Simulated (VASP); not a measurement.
The system is CdF2, a slab with vacuum.

```
Cd F
1.0
     3.50418    0.00000    0.00000
    -1.75209    3.03471    0.00000
     0.00000    0.00000   28.25484
Cd F
1 2
Direct
  0.00000 0.00000 0.31853
  0.33333 0.66667 0.35316
  0.66667 0.33333 0.28389
```

Program: VASP 6.6.1. Alike in all runs: task single point; no spin polarisation; cell as given; k mesh 12 × 12 × 1; cutoff (eV) 520.

Question: Order these runs on this cell by their band gap on the k mesh, lowest first.
A. level r2SCAN; potentials or basis VASP PAW PBE potentials, release 64 (Cd, F); smearing gaussian 0.01 eV
B. level LDA; potentials or basis VASP PAW LDA potentials, release 64 (Cd, F); smearing gaussian 0.01 eV
C. level PBE; potentials or basis VASP PAW PBE potentials, release 64 (Cd, F); smearing fermi-dirac 0.02 eV

Answer: B (3.73 eV), C (3.91 eV), A (4.59 eV).

A k mesh can miss the band edges.

Wall-clock times with 3 atoms in the input: LDA single point, 76 s; PBE single point, 83 s; r2SCAN single point, 4.8 min. They ran on one MPI rank of Intel Xeon 6975P-C (Granite Rapids). Each time covers all that its run computed. The hosts were shared with other jobs.
